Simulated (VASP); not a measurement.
# Al3Bi2O (Amm2) in VASP: further runs, part 2 of 2

VASP 6.6.1. The steps go on from the part before.

## 3. Single point, PBE

INCAR

```
SYSTEM = Al3Bi2O
PREC = Accurate ; ENCUT = 520
EDIFF = 1E-6 ; ISMEAR = 0
SIGMA = 0.1 ; LREAL = .False.
LASPH = .True. ; NELM = 100
ALGO = Normal ; ISIF = 2
LWAVE = .False. ; LCHARG = .False.
GGA = PE ; NBANDS = 32
```

KPOINTS

```
regular mesh
0
Gamma
  4 8 8
  0 0 0
```

POSCAR

```
Al3Bi2O
1.0
   10.2798769116      0.0000000000      0.0000000000
    0.0000000000      1.6225297091      4.2956845808
    0.0000000000     -1.6225297091      4.2956845808
Al Bi O
3 2 1
Direct
    0.6533126757      0.8111698652      0.8111698652
    0.3466873243      0.8111698652      0.8111698652
    0.5000000000      0.0505448694      0.0505448694
    0.8180356271      0.1092090043      0.1092090043
    0.1819643729      0.1092090043      0.1092090043
    0.5000000000      0.6635732216      0.6635732216
```

Potentials or basis: VASP PAW PBE potentials, release 64 (Al, Bi_d, O).

On the command line:

```bash
cat potpaw_PBE.64/Al/POTCAR potpaw_PBE.64/Bi_d/POTCAR potpaw_PBE.64/O/POTCAR > POTCAR
mpirun -np 1 vasp_std > vasp.out
```

OUTCAR:

```text
SYSTEM = Al3Bi2O
   PREC = Accurate
   ENCUT = 520
   EDIFF = 1E-6
   ISMEAR = 0
   LREAL = .False.
   LASPH = .True.
   NELM = 100
   ISIF = 2
   GGA = PE

 ion  position               nearest neighbor table
   1  0.653  0.811  0.811-   6 2.02   3 2.59   4 2.92   4 2.92   4 3.07   2 3.15   3 3.18   3 3.18

   2  0.347  0.811  0.811-   6 2.02   3 2.59   5 2.92   5 2.92   5 3.07   1 3.15   3 3.18   3 3.18

   3  0.500  0.051  0.051-   6 1.89   6 1.89   1 2.59   2 2.59   2 3.18   2 3.18   1 3.18   1 3.18
                             4 3.31   5 3.31
   4  0.818  0.109  0.109-   1 2.92   1 2.92   1 3.07   3 3.31   5 3.74
   5  0.182  0.109  0.109-   2 2.92   2 2.92   2 3.07   3 3.31   4 3.74
   6  0.500  0.664  0.664-   3 1.89   3 1.89   1 2.02   2 2.02

  LATTYP: Found a base centered orthorhombic cell.
 ALAT       =     3.2450594182
 B/A-ratio  =     2.6475229123
 C/A-ratio  =     3.1678547560

  Lattice vectors:

 A1 = (   0.0000000000,   1.6225297091,  -4.2956845808)
 A2 = (   0.0000000000,   1.6225297091,   4.2956845808)
 A3 = (  10.2798769116,   0.0000000000,   0.0000000000)

Analysis of symmetry for initial positions (statically):
=====================================================================
 Subroutine PRICEL returns:
 Original cell was already a primitive cell.

 Routine SETGRP: Setting up the symmetry group for a
 base centered orthorhombic supercell.

 Subroutine GETGRP returns: Found  4 space group operations
 (whereof  4 operations were pure point group operations)
 out of a pool of  8 trial point group operations.

The static configuration has the point symmetry C_2v.

Analysis of symmetry for dynamics (positions and initial velocities):
=====================================================================
 Subroutine PRICEL returns:
 Original cell was already a primitive cell.

 Routine SETGRP: Setting up the symmetry group for a
 base centered orthorhombic supercell.

 Subroutine GETGRP returns: Found  4 space group operations
 (whereof  4 operations were pure point group operations)
 out of a pool of  8 trial point group operations.

[... 132 lines left out ...]
   LORBIT       =      0    0 simple, 1 ext, 2 COOP (PROOUT), +10 PAW based schemes
   GGA     = PE    functional components
   LHFCALC =     F    Hartree Fock is set to
   AEXX    =    0.0000 exact exchange contribution
   IVDW    =     0    specifies the selected vdW correction
   LEPSILON=     F    determine dielectric tensor
   LRPA    =     F    only Hartree local field effects (RPA)
 non-spin polarized calculation
 Gauss-broadening in eV      SIGMA  =   0.10
  energy-cutoff  :      520.00
  volume of cell :      143.30
 maximum number of plane-waves:      3894
 NGX is ok and might be reduce to    80

 number of electron      44.9999997 magnetization

 Free energy of the ion-electron system (eV)
  ---------------------------------------------------
  ext. energy  EPLUGINS =         0.00000000
  ---------------------------------------------------
  free energy    TOTEN  =       -27.10507752 eV

  energy without entropy =      -27.09692029  energy(sigma->0) =      -27.10099891

 E-fermi :   6.0178     XC(G=0):  -9.2294

 val. band max:        5.9841023525   @ k =   0.2500  -0.3750   0.3750
 cond. band min:       6.0267826131   @ k =   0.5000  -0.2500   0.2500
 fundamental gap:      0.0426802606
 Fermi energy:         6.0178245904

 k-point     1 :       0.0000    0.0000    0.0000
  band No.  band energies     occupation
      1     -16.9026      2.00000
      2     -16.8934      2.00000
      3     -16.7167      2.00000
      4     -16.7068      2.00000
      5     -16.7029      2.00000
      6     -16.6981      2.00000
[... 829 lines left out ...]
     31      11.4313      0.00000
     32      11.7458      0.00000

 [... further k-points ...]

------------------------ aborting loop because EDIFF is reached ----------------------------------------

  FORCE on cell =-STRESS in cart. coord.  units (eV):
  Direction    XX          YY          ZZ          XY          YZ          ZX
  --------------------------------------------------------------------------------------
  -------------------------------------------------------------------------------------
  Total       -0.0389801     -0.0640438     -0.0511707      0.0000000      0.0000000      0.0000000
  in kB       -0.4358229     -0.7160519     -0.5721224      0.0000000      0.0000000      0.0000000
  external PRESSURE =      -0.5746657 kB  Pullay stress =       0.0000000 kB

 VOLUME and BASIS-vectors are now :
 -----------------------------------------------------------------------------
  energy-cutoff  :      520.00
  volume of cell :      143.30
      direct lattice vectors                 reciprocal lattice vectors
    10.279876912  0.000000000  0.000000000     0.097277429  0.000000000  0.000000000
     0.000000000  1.622529709  4.295684581     0.000000000  0.308160767  0.116395883
     0.000000000 -1.622529709  4.295684581     0.000000000 -0.308160767  0.116395883

 POSITION                                       TOTAL-FORCE (eV/Angst)
 -----------------------------------------------------------------------------------
      6.71597      0.00000      6.96906        -0.000935      0.000000     -0.001709
      3.56390      0.00000      6.96906         0.000935      0.000000     -0.001709
      5.13994      0.00000      0.43425         0.000000      0.000000     -0.001460
      8.40931      0.00000      0.93825         0.002587      0.000000      0.002045
      1.87057      0.00000      0.93825        -0.002587      0.000000      0.002045
      5.13994      0.00000      5.70100         0.000000      0.000000      0.000788
 -----------------------------------------------------------------------------------
    total drift:                                0.000000      0.000000      0.000572

  FREE ENERGIE OF THE ION-ELECTRON SYSTEM (eV)
  ---------------------------------------------------
  free  energy   TOTEN  =       -27.1050775174 eV

  energy  without entropy=      -27.0969202932  energy(sigma->0) =      -27.10099891
```

OSZICAR:

```text
N       E                     dE             d eps       ncg     rms          rms(c)
DAV:   1     0.425753836388E+03    0.42575E+03   -0.21168E+04  4040   0.141E+03
DAV:   2     0.217127291426E+02   -0.40404E+03   -0.38725E+03  4088   0.393E+02
DAV:   3    -0.268539268189E+02   -0.48567E+02   -0.47284E+02  5016   0.146E+02
DAV:   4    -0.290314076076E+02   -0.21775E+01   -0.21704E+01  4872   0.335E+01
DAV:   5    -0.291298157059E+02   -0.98408E-01   -0.98400E-01  5832   0.694E+00    0.835E+00
DAV:   6    -0.270403311004E+02    0.20895E+01   -0.75835E+00  4880   0.159E+01    0.305E+00
DAV:   7    -0.271394772900E+02   -0.99146E-01   -0.17040E+00  4528   0.485E+00    0.219E+00
DAV:   8    -0.271201830371E+02    0.19294E-01   -0.35563E-01  5080   0.286E+00    0.880E-01
DAV:   9    -0.271047618479E+02    0.15421E-01   -0.44781E-02  4936   0.120E+00    0.343E-01
DAV:  10    -0.271051678033E+02   -0.40596E-03   -0.33182E-02  5352   0.793E-01    0.186E-01
DAV:  11    -0.271050975694E+02    0.70234E-04   -0.19226E-03  5096   0.259E-01    0.917E-02
DAV:  12    -0.271050487000E+02    0.48869E-04   -0.83096E-04  4880   0.137E-01    0.164E-02
DAV:  13    -0.271050750360E+02   -0.26336E-04   -0.66073E-05  4720   0.461E-02    0.735E-03
DAV:  14    -0.271050768622E+02   -0.18263E-05   -0.13658E-05  4624   0.202E-02    0.562E-03
DAV:  15    -0.271050775174E+02   -0.65516E-06   -0.29966E-06  4216   0.876E-03
   1 F= -.27105078E+02 E0= -.27100999E+02  d E =-.815722E-02
```

It took 3.5 min on 1 thread of Intel Xeon 6975P-C (Granite Rapids), shared host; peak memory 0.46 GiB.

Results:

```yaml
Free_energy: -27.1051 eV
Pressure: -0.1 GPa
Largest_force: 0.003 eV/Å
Band_gap_on_the_k_mesh: zero (an odd number of electrons rules out a gap without spin polarisation)
```

Forces on the atoms (eV/Å):
```
Al  -0.001  0.000 -0.002
Al   0.001  0.000 -0.002
Al   0.000  0.000 -0.001
Bi   0.003  0.000  0.002
Bi  -0.003  0.000  0.002
O    0.000  0.000  0.001
```

Caveat: spin-orbit coupling is left out, which moves the levels of the heavy elements.

The gap in the log of VASP goes by the Fermi energy; the results here count the filled bands.